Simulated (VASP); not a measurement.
Runs of VASP 6.6.1 on BN. It takes space group P6_3/mmc (No. 194, hexagonal). The conventional cell has a = 2.491 Å, b = 2.491 Å, c = 4.001 Å, α = 90.00°, β = 90.00°, γ = 120.00°. B (site symmetry -3m) has 6 N at 1.75 Å and 2 B at 2.00 Å within 2.3 Å. Within 2.3 Å of N (site symmetry -6m2) lie 6 B at 1.75 Å. 

| level | cutoff (eV) | smearing | gap on the mesh (eV) | pressure (GPa) |
| --- | --- | --- | --- | --- |
| r2SCAN | 660 | gaussian 0.2 eV | 1.85 | 0.4 |
| r2SCAN | 660 | methfessel-paxton 0.5 eV | 1.85 | 0.4 |
| PBEsol | 600 | gaussian 0.01 eV | 1.62 | (a) |
| r2SCAN | 660 | methfessel-paxton 0.001 eV | 1.85 | 0.4 |

Alike in all rows: task single point; potentials or basis VASP PAW PBE potentials, release 64 (B, N); no spin polarisation; cell as given; k mesh 9 × 9 × 4.

Task: Estimate the missing entries.

Result: (a) -2.2.

Caveats: the PAW data sets were made with another functional, which shifts forces and pressure a little.

A k mesh can miss the band edges.

Wall time of the runs with 4 atoms in the input: PBEsol single point, 12 s; r2SCAN single point (3 runs), 45 to 87 s each. They ran on one MPI rank of Intel Xeon (Emerald Rapids) or Intel Xeon 8481C. Each time covers all that its run computed. The hosts were shared with other jobs.
